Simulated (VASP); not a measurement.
B17SeN17 (a cell with a defect), 35 atoms in the cell. The cell holds a defect, 35 atoms: a = 7.465 Å, b = 7.465 Å, c = 6.495 Å, α = 90.00°, β = 90.00°, γ = 120.00°. 

- Program: VASP 6.6.1
- Task: single point
- Functional: PBE
- Potentials or basis: VASP PAW PBE potentials, release 64 (B, N, Se)
- Cutoff: 520 eV
- k mesh: 1 × 1 × 1, shifted
- Occupations: gaussian, width 0.01 eV
- Spin: no spin polarisation
- Dipole correction: no
- Further INCAR settings: LREAL = Auto; ALGO = Normal; EDIFF = 1e-07; NBANDS = 94

Potentials or basis: VASP PAW PBE potentials, release 64 (B, N, Se).

Run with:

```sh
$ cat potpaw_PBE.64/B/POTCAR potpaw_PBE.64/N/POTCAR potpaw_PBE.64/Se/POTCAR > POTCAR
$ mpirun -np 1 vasp_std > vasp.out
```

Hardware: 1 thread of Intel(R) Xeon(R) Platinum 8488C (Sapphire Rapids) (shared host).

**Question.** Estimate the wall time of this run.

**Answer.** Wall time 3.7 min on 1 thread of Intel(R) Xeon(R) Platinum 8488C (Sapphire Rapids) (shared host), peak memory 0.42 GiB. Counts: scf iterations 17, k points 6.
